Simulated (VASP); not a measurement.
Here is a VASP 6.6.1 calculation.

File INCAR:

```
  PREC = Accurate
  ENCUT = 600
  EDIFF = 1E-6
  ISMEAR = -1
  SIGMA = 0.02
  LREAL = False
  LASPH = True
  NELM = 120
  ALGO = Normal
  ISIF = 2
  LWAVE = False
  LCHARG = True
  GGA = PE
  LELF = True
  LVHAR = True
  NBANDS = 15
  GGA_COMPAT = False
```

File KPOINTS:

```
Automatic mesh
0
Gamma
  8 8 8
```

File POSCAR:

```
YN
1.0
    0.0000000000      2.6337218772      2.6337218772
    2.7380172635      0.0000000000      2.6337218772
    2.7380172635      2.6337218772      0.0000000000
Y N
1 1
Direct
    0.0000000000      0.0000000000      0.0000000000
    0.2500000000      0.2500000000      0.2500000000
```

Potentials or basis: VASP PAW PBE potentials, release 64 (Y_sv, N).

The run is started by

```sh
$ cat potpaw_PBE.64/Y_sv/POTCAR potpaw_PBE.64/N/POTCAR > POTCAR
$ mpirun -np 1 vasp_std > vasp.out
```

Problem. Estimate the pressure.

Solution. -3.7 GPa.

Problem. What does it give for the band gap on the k mesh?

Solution. 1.93 eV (least direct gap 2.11 eV).

Stress tensor (GPa, compression positive):
```
-4.88  0.00  0.00
 0.00 -3.14  0.00
 0.00  0.00 -3.14
```

Caveat: the cell differs from its parent crystal (uniaxial x strain +4.0%); the cell stands under tension; the structure was generated, so it needn't be the stable form of YN. A k mesh can miss the band edges.

The PBE single point behind this (2 atoms in its input) took 38 s of wall time on one MPI rank of Intel Xeon Platinum 8375C (Ice Lake). The host was shared with other jobs, which can slow a run.
